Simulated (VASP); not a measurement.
Write the native input for VASP 6.6.1 that does the following.

- Task: single point
- Functional: PBE
- Potentials or basis: VASP PAW PBE potentials, release 64 (O, Li_sv)
- Cutoff: 750 eV
- k mesh: 2 × 2 × 2
- Occupations: gaussian, width 0.01 eV
- Spin: no spin polarisation
- Dipole correction: no
- Further INCAR settings: ALGO = Normal; EDIFF = 1e-06; NBANDS = 13

The structure of Li2O lies in POSCAR:

```
Li2O
1.0
    0.0000000000      2.1836443700      2.1836443700
    2.1836443700      0.0000000000      2.1836443700
    2.1836443700      2.1836443700      0.0000000000
O Li
1 2
Direct
    0.0000000000      0.0000000000      0.0000000000
    0.2500000000      0.2500000000      0.2500000000
    0.7500000000      0.7500000000      0.7500000000
```

One way to write it, as run:

INCAR

```
SYSTEM = Li2O
PREC     = Accurate       ! precision mode
ENCUT    = 750            ! plane-wave cutoff, eV
EDIFF    = 1E-6           ! SCF threshold, eV
ISMEAR   = 0              ! smearing method
SIGMA    = 0.01           ! smearing width, eV
LREAL    = .False.        ! projectors in reciprocal space
LASPH    = .True.         ! aspherical terms in the spheres
NELM     = 120            ! most SCF steps
ALGO     = Normal         ! electronic algorithm
ISIF     = 2              ! what is computed and relaxed
LWAVE    = .False.        ! write WAVECAR
LCHARG   = .True.         ! write CHGCAR
GGA      = PE             ! functional
LELF     = .True.         ! ELF
LVHAR    = .True.       
NBANDS   = 13             ! bands
GGA_COMPAT= .False.
```

KPOINTS

```
regular mesh
0
Gamma
  2 2 2
  0 0 0
```

Potentials or basis: VASP PAW PBE potentials, release 64 (O, Li_sv).

The run is started by

```console
$ cat potpaw_PBE.64/O/POTCAR potpaw_PBE.64/Li_sv/POTCAR > POTCAR
$ mpirun -np 1 vasp_std > vasp.out
```

It gave:

The pressure is 23.1 GPa and the band gap on the k mesh is 5.09 eV, indirect (least direct gap 6.45 eV).

Caveat: the k points lie up to 1.25 Å⁻¹ apart.

It took 2.4 s on 1 thread of Intel(R) Xeon(R) 6975P-C (Granite Rapids), with other jobs on the host, peak memory 0.14 GiB.
